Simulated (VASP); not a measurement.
# MgO2 (R-3m) in VASP: notebook

Runs on MgO2. Level: PBEsol. Tasks: single point.

All numbers are computed with VASP 6.6.1; they aren't measurements. Logs are shortened: lines on timing, memory, paths and dates and some standing lists are left out, and cuts for length are marked.

## (1) The cell of the first run

It takes space group R-3m (No. 166, trigonal). The conventional cell has a = 3.290 Å, b = 3.290 Å, c = 10.482 Å, α = 90.00°, β = 90.00°, γ = 120.00°. Mg (site symmetry -3m) has 6 O at 2.15 Å within 2.8 Å. O (site symmetry 3m) has 1 O at 1.49 Å within 2.0 Å.

## (2) Single point, PBEsol (strain +0.025 along x and y, +0.000 along z)

File INCAR:

```
PREC = Accurate
ENCUT = 840
EDIFF = 1E-6
ISMEAR = 0
SIGMA = 0.05
LREAL = False
LASPH = True
NELM = 120
ALGO = Normal
ISIF = 2
LWAVE = False
LCHARG = True
GGA = PS
LELF = True
LVHAR = True
NBANDS = 18
GGA_COMPAT = False
```

File KPOINTS:

```
regular mesh
0
Gamma
  12 12 12
```

File POSCAR:

```
MgO2
1.0
    1.6448800414      0.9496719347      3.4939788749
   -1.6448800414      0.9496719347      3.4939788749
    0.0000000000     -1.8993438694      3.4939788749
Mg O
1 2
Direct
    0.0000000000      0.0000000000      0.0000000000
    0.4287860000      0.4287860000      0.4287860000
    0.5712140000      0.5712140000      0.5712140000
```

Potentials or basis: VASP PAW PBE potentials, release 64 (Mg_sv, O).

Launch:

```
$ cat potpaw_PBE.64/Mg_sv/POTCAR potpaw_PBE.64/O/POTCAR > POTCAR
$ mpirun -np 1 vasp_std > vasp.out
```

OUTCAR:

```text
PREC = Accurate
   ENCUT = 840
   EDIFF = 1E-6
   ISMEAR = 0
   LREAL = False
   LASPH = True
   NELM = 120
   ISIF = 2
   GGA = PS

 ion  position               nearest neighbor table
   1  0.000  0.000  0.000-
   2  0.429  0.429  0.429-   3 1.49
   3  0.571  0.571  0.571-   2 1.49

  LATTYP: Found a trigonal (rhomboedric) cell.
 ALAT       =     3.9768574921
 COS(alpha) =     0.6578485377

  Lattice vectors:

 A1 = (   1.6448800414,   0.9496719347,   3.4939788749)
 A2 = (  -1.6448800414,   0.9496719347,   3.4939788749)
 A3 = (   0.0000000000,  -1.8993438694,   3.4939788749)

Analysis of symmetry for initial positions (statically):
=====================================================================
 Subroutine PRICEL returns:
 Original cell was already a primitive cell.

 Routine SETGRP: Setting up the symmetry group for a
 trigonal (rhombohedral) supercell.

 Subroutine GETGRP returns: Found 12 space group operations
 (whereof 12 operations were pure point group operations)
 out of a pool of 12 trial point group operations.

The static configuration has the point symmetry D_3d.

Analysis of symmetry for dynamics (positions and initial velocities):
=====================================================================
 Subroutine PRICEL returns:
 Original cell was already a primitive cell.

 Routine SETGRP: Setting up the symmetry group for a
 trigonal (rhombohedral) supercell.

 Subroutine GETGRP returns: Found 12 space group operations
 (whereof 12 operations were pure point group operations)
 out of a pool of 12 trial point group operations.

The dynamic configuration has the point symmetry D_3d.

 Subroutine INISYM returns: Found 12 space group operations
 (whereof 12 operations are pure point group operations),
 and found     1 'primitive' translations

----------------------------------------------------------------------------------------

                                     Primitive cell

  volume of cell :      32.7476

  direct lattice vectors                    reciprocal lattice vectors
     1.644880041  0.949671935  3.493978875     0.303973534  0.175499202  0.095402218
    -1.644880041  0.949671935  3.493978875    -0.303973534  0.175499202  0.095402218
[... 84 lines left out ...]
   LASPH  =      T    aspherical Exc in radial PAW
   ENCUT  =  840.0 eV  61.74 Ry    7.86 a.u.   9.40  9.40  9.40*2*pi/ulx,y,z
   NELM   =    120;   NELMIN=  2; NELMDL= -5     # of ELM steps
   EDIFF  = 0.1E-05   stopping-criterion for ELM
   LREAL  =      F    real-space projection
   EDIFFG = 0.1E-04   stopping-criterion for IOM
   NSW    =      0    number of steps for IOM
   IBRION =     -1    ionic relax: 0-MD 1-quasi-New 2-CG
   NFREE  =      0    steps in history (QN), initial steepest desc. (CG)
   ISIF   =      2    stress and relaxation
   ISYM   =      2    0-nonsym 1-usesym 2-fastsym
   POTIM  = 0.5000    time-step for ionic-motion
   TEBEG  =    0.0;   TEEND  =   0.0 temperature during run
   PSTRESS=    0.0 pullay stress
   NELECT =      22.0000    total number of electrons
   NUPDOWN=      -1.0000    fix difference up-down
   EMIN   =  10.00;   EMAX   =-10.00  energy-range for DOS
   EFERMI =   0.00;   METHOD = LEGACY
   ISMEAR =     0;   SIGMA  =   0.05  broadening in eV -4-tet -1-fermi 0-gaus
   EFERMI_NEDOS =   21; number of points for ismear=-14 and -15
   IALGO  =     38    algorithm
   IMIX   =      4    mixing-type and parameters
     AMIX     =   0.40;   BMIX     =  1.00
     AMIX_MAG =   1.60;   BMIX_MAG =  1.00
  volume/ion in A,a.u.               =      10.92        73.66
  Fermi-wavevector in a.u.,A,eV,Ry     =   1.433802  2.709493 27.970708  2.055789
  Thomas-Fermi vector in A             =   2.553281
   LORBIT       =      0    0 simple, 1 ext, 2 COOP (PROOUT), +10 PAW based schemes
   GGA     = PS    functional components
   LHFCALC =     F    Hartree Fock is set to
   AEXX    =    0.0000 exact exchange contribution
   IVDW    =     0    specifies the selected vdW correction
   LEPSILON=     F    determine dielectric tensor
   LRPA    =     F    only Hartree local field effects (RPA)
 non-spin polarized calculation
 Gauss-broadening in eV      SIGMA  =   0.05
  energy-cutoff  :      840.00
  volume of cell :       32.75
 maximum number of plane-waves:      1832
 NGX is ok and might be reduce to    40

 number of electron      22.0000002 magnetization

 Free energy of the ion-electron system (eV)
  ---------------------------------------------------
  ext. energy  EPLUGINS =         0.00000000
  ---------------------------------------------------
  free energy    TOTEN  =       -17.11925145 eV

  energy without entropy =      -17.11925145  energy(sigma->0) =      -17.11925145

 E-fermi :   2.5029     XC(G=0): -10.3605

 val. band max:        2.1473693501   @ k =   0.5000   0.5000   0.5000
 cond. band min:       4.4052205886   @ k =   0.5000   0.5000   0.5000
 fundamental gap:      2.2578512385
 Fermi energy:         2.5029165998

 k-point     1 :       0.0000    0.0000    0.0000
  band No.  band energies     occupation
      1     -71.1892      2.00000
      2     -38.1635      2.00000
      3     -38.1244      2.00000
      4     -38.1244      2.00000
      5     -18.9714      2.00000
      6     -12.2136      2.00000
[... 481 lines left out ...]
      5     -18.4971      2.00000
      6     -12.5741      2.00000
[... 10 lines left out ...]
     17      16.3514      0.00000
     18      18.5173      0.00000

 [... further k-points ...]

------------------------ aborting loop because EDIFF is reached ----------------------------------------

  FORCE on cell =-STRESS in cart. coord.  units (eV):
  Direction    XX          YY          ZZ          XY          YZ          ZX
  --------------------------------------------------------------------------------------
  -------------------------------------------------------------------------------------
  Total       -1.9903802     -1.9903802     -1.3248120      0.0000000      0.0000000      0.0000000
  in kB      -97.3794365    -97.3794365    -64.8164855      0.0000000      0.0000000      0.0000000
  external PRESSURE =     -86.5251195 kB  Pullay stress =       0.0000000 kB

 VOLUME and BASIS-vectors are now :
 -----------------------------------------------------------------------------
  energy-cutoff  :      840.00
  volume of cell :       32.75
      direct lattice vectors                 reciprocal lattice vectors
     1.644880041  0.949671935  3.493978875     0.303973534  0.175499202  0.095402218
    -1.644880041  0.949671935  3.493978875    -0.303973534  0.175499202  0.095402218
     0.000000000 -1.899343869  3.493978875     0.000000000 -0.350998404  0.095402218

 POSITION                                       TOTAL-FORCE (eV/Angst)
 -----------------------------------------------------------------------------------
      0.00000      0.00000      0.00000         0.000000      0.000000      0.000000
      0.00000      0.00000      4.49451        -0.000000     -0.000000     -0.089128
      0.00000      0.00000      5.98743        -0.000000     -0.000000      0.089128
 -----------------------------------------------------------------------------------
    total drift:                                0.000000     -0.000000      0.000000

  FREE ENERGIE OF THE ION-ELECTRON SYSTEM (eV)
  ---------------------------------------------------
  free  energy   TOTEN  =       -17.1192514502 eV

  energy  without entropy=      -17.1192514502  energy(sigma->0) =      -17.11925145
```

OSZICAR:

```text
N       E                     dE             d eps       ncg     rms          rms(c)
DAV:   1     0.223681526054E+03    0.22368E+03   -0.17933E+04  6804   0.190E+03
DAV:   2    -0.797616732691E+01   -0.23166E+03   -0.22459E+03  8096   0.445E+02
DAV:   3    -0.182371669451E+02   -0.10261E+02   -0.10206E+02  9312   0.914E+01
DAV:   4    -0.184305595169E+02   -0.19339E+00   -0.19323E+00  8212   0.117E+01
DAV:   5    -0.184348917696E+02   -0.43323E-02   -0.43321E-02  8210   0.137E+00    0.938E+00
DAV:   6    -0.172551794606E+02    0.11797E+01   -0.24396E+00  7310   0.107E+01    0.422E+00
DAV:   7    -0.171309001168E+02    0.12428E+00   -0.22213E-01  8742   0.378E+00    0.183E+00
DAV:   8    -0.171184123184E+02    0.12488E-01   -0.53216E-02  7154   0.207E+00    0.242E-01
DAV:   9    -0.171191472171E+02   -0.73490E-03   -0.80867E-03  8650   0.615E-01    0.117E-01
DAV:  10    -0.171191927168E+02   -0.45500E-04   -0.92064E-04  7276   0.227E-01    0.352E-02
DAV:  11    -0.171192479868E+02   -0.55270E-04   -0.95809E-05  7244   0.723E-02    0.784E-03
DAV:  12    -0.171192509050E+02   -0.29182E-05   -0.39509E-06  8944   0.156E-02    0.232E-03
DAV:  13    -0.171192514502E+02   -0.54520E-06   -0.53149E-07  5814   0.550E-03
   1 F= -.17119251E+02 E0= -.17119251E+02  d E =-.660330E-26
```

stdout:

```text
POSCAR found type information on POSCAR MgO
 POSCAR found :  2 types and       3 ions
 scaLAPACK will be used
 -----------------------------------------------------------------------------
|                                                                             |
|                                                                             |
|     You enforced a specific xc type in the INCAR file but a different       |
|     I HOPE YOU KNOW WHAT YOU ARE DOING!                                     |
|                                                                             |
 -----------------------------------------------------------------------------

 LDA part: xc-table for (Slater+PW92), standard interpolation
 POSCAR, INCAR and KPOINTS ok, starting setup
 FFT: planning ... GRIDC
 FFT: planning ... GRID_SOFT
 FFT: planning ... GRID
 WAVECAR not read
 entering main loop
```

Wall time 3.9 min (1 thread of Intel Xeon Platinum 8259CL at 2.50GHz (Skylake/Cascade Lake), shared host); peak memory 0.37 GiB.

What came out:

| Item | Value |
| --- | --- |
| Free energy | -17.1193 eV |
| Pressure | -8.7 GPa |
| Largest force | 0.089 eV/Å |
| Band gap on the k mesh | 2.26 eV |

Forces in eV/Å, atoms in the order of the input:
```
Mg   0.000  0.000  0.000
O    0.000  0.000 -0.089
O    0.000  0.000  0.089
```

Stress tensor (GPa, compression positive):
```
-9.74  0.00  0.00
 0.00 -9.74  0.00
 0.00  0.00 -6.48
```

Caveat: the cell differs from its parent crystal (strain +0.025 along x and y, +0.000 along z); the cell stands under tension; the PAW data sets were made with another functional, which shifts forces and pressure a little.

## (3) Single point, PBEsol (strain -0.025 along x and y, -0.025 along z)

File INCAR:

```
  ALGO = Normal
  EDIFF = 1E-6
  ENCUT = 840
  GGA = PS
  GGA_COMPAT = F
  ISIF = 2
  ISMEAR = 0
  LASPH = T
  LCHARG = F
  LREAL = F
  LWAVE = F
  NBANDS = 18
  NELM = 120
  PREC = Accurate
  SIGMA = 0.05
```

File KPOINTS:

```
k-points
0
Gamma
  12 12 12
```

File POSCAR:

```
MgO2
1.0
    1.5646419906      0.9033464745      3.4066294030
   -1.5646419906      0.9033464745      3.4066294030
    0.0000000000     -1.8066929489      3.4066294030
Mg O
1 2
Direct
    0.0000000000      0.0000000000      0.0000000000
    0.4287860000      0.4287860000      0.4287860000
    0.5712140000      0.5712140000      0.5712140000
```

Potentials or basis: VASP PAW PBE potentials, release 64 (Mg_sv, O).

Launch:

```
$ cat potpaw_PBE.64/Mg_sv/POTCAR potpaw_PBE.64/O/POTCAR > POTCAR
$ mpirun -np 1 vasp_std > vasp.out
```

Wall time 4.3 min (1 thread of AMD EPYC 7R13 (Zen 3), shared host); peak memory 0.29 GiB.

Results (log left out):

```
Free energy            : -17.1710 eV
Pressure               : 6.4 GPa
Largest force          : 0.213 eV/Å
Band gap on the k mesh : 2.68 eV
```

Forces on the atoms (eV/Å):
```
Mg   0.000  0.000  0.000
O    0.000  0.000 -0.213
O    0.000  0.000  0.213
```

Stress tensor (GPa, compression positive):
```
4.81 0.00 0.00
0.00 4.81 0.00
0.00 0.00 9.56
```

Levels at points of the mesh, in eV from the valence-band top:
```
           k point  band 8  band 9  band 10  band 11  band 12  band 13  band 14  band 15
(0.00, 0.00, 0.00)   -3.64   -3.64    -0.93    -0.93     4.75     5.17    12.63    14.45
(0.50, 0.00, 0.00)   -6.60   -4.03    -1.39    -1.23     4.49     8.75    10.75    12.93
(0.50, 0.50, 0.00)   -5.89   -4.73    -2.33    -0.17     3.87     7.77    11.34    13.06
(0.50, 0.50, 0.50)   -4.23   -4.23     0.00     0.00     2.68     4.87    10.06    14.52
```

Caveat: the cell differs from its parent crystal (strain -0.025 along x and y, -0.025 along z); the cell stands under pressure; the PAW data sets were made with another functional, which shifts forces and pressure a little.

## (4) Single point, PBEsol (strain +0.025 along x and y, +0.050 along z)

INCAR, as its differences from that of step 3:

```diff
@@ -8,4 +8,6 @@
   LASPH = T
-  LCHARG = F
+  LCHARG = T
+  LELF = T
   LREAL = F
+  LVHAR = T
   LWAVE = F
```

KPOINTS is that of step 3.

File POSCAR:

```
MgO2
1.0
    1.6448800414      0.9496719347      3.6686778186
   -1.6448800414      0.9496719347      3.6686778186
    0.0000000000     -1.8993438694      3.6686778186
Mg O
1 2
Direct
    0.0000000000      0.0000000000      0.0000000000
    0.4287860000      0.4287860000      0.4287860000
    0.5712140000      0.5712140000      0.5712140000
```

Launch:

```
$ cat potpaw_PBE.64/Mg_sv/POTCAR potpaw_PBE.64/O/POTCAR > POTCAR
$ mpirun -np 1 vasp_std > vasp.out
```

Run time: 3.9 min. Hardware: 1 thread of Intel Xeon Platinum 8259CL at 2.50GHz (Skylake/Cascade Lake), shared host; peak memory 0.38 GiB.

It converged, with:

```yaml
Free_energy: -16.9519 eV
Pressure: -15.0 GPa
Largest_force: 0.939 eV/Å
Band_gap_on_the_k_mesh: 1.37 eV
```

Forces in eV/Å, atoms in the order of the input:
```
Mg   0.000  0.000  0.000
O    0.000  0.000  0.939
O    0.000  0.000 -0.939
```

Stress tensor (GPa, compression positive):
```
 -9.67   0.00   0.00
  0.00  -9.67   0.00
  0.00   0.00 -25.67
```

Levels at points of the mesh, in eV from the valence-band top:
| k point | band 8 | band 9 | band 10 | band 11 | band 12 | band 13 | band 14 | band 15 |
| --- | --- | --- | --- | --- | --- | --- | --- | --- |
| (0.00, 0.00, 0.00) | -2.75 | -2.75 | -0.65 | -0.65 | 4.01 | 4.32 | 11.10 | 12.89 |
| (0.50, 0.00, 0.00) | -5.28 | -3.04 | -1.09 | -1.07 | 3.35 | 8.35 | 9.57 | 11.99 |
| (0.50, 0.50, 0.00) | -4.65 | -3.65 | -2.01 | -0.12 | 2.66 | 7.83 | 10.59 | 11.31 |
| (0.50, 0.50, 0.50) | -3.19 | -3.19 | 0.00 | 0.00 | 1.37 | 5.13 | 8.35 | 13.81 |

Caveat: the cell differs from its parent crystal (strain +0.025 along x and y, +0.050 along z); the stress differs along the axes, from -26 to -10 GPa; the PAW data sets were made with another functional, which shifts forces and pressure a little.

## (5) The runs side by side

| cell | gap on the mesh (eV) | pressure (GPa) | largest force (eV/Å) |
| --- | --- | --- | --- |
| a = 3.977 Å, angles 48.9°, 3 atoms | 2.26 | -8.7 | 0.09 |
| a = 3.856 Å, angles 47.9°, 3 atoms | 2.68 | 6.4 | 0.21 |
| a = 4.131 Å, angles 46.9°, 3 atoms | 1.37 | -15.0 | 0.94 |

Alike in all rows: task single point; level PBEsol; potentials or basis VASP PAW PBE potentials, release 64 (Mg_sv, O); no spin polarisation; k mesh 12 × 12 × 12; cutoff (eV) 840; smearing gaussian 0.05 eV.

Caveats: the PAW data sets were made with another functional, which shifts forces and pressure a little; the cell stands under tension (at least some runs); the cell stands under pressure (at least some runs); the stress differs along the axes, from -26 to -10 GPa (at least some runs).

Total energies depend on the potentials used, so only differences within one code and one set of settings carry meaning.
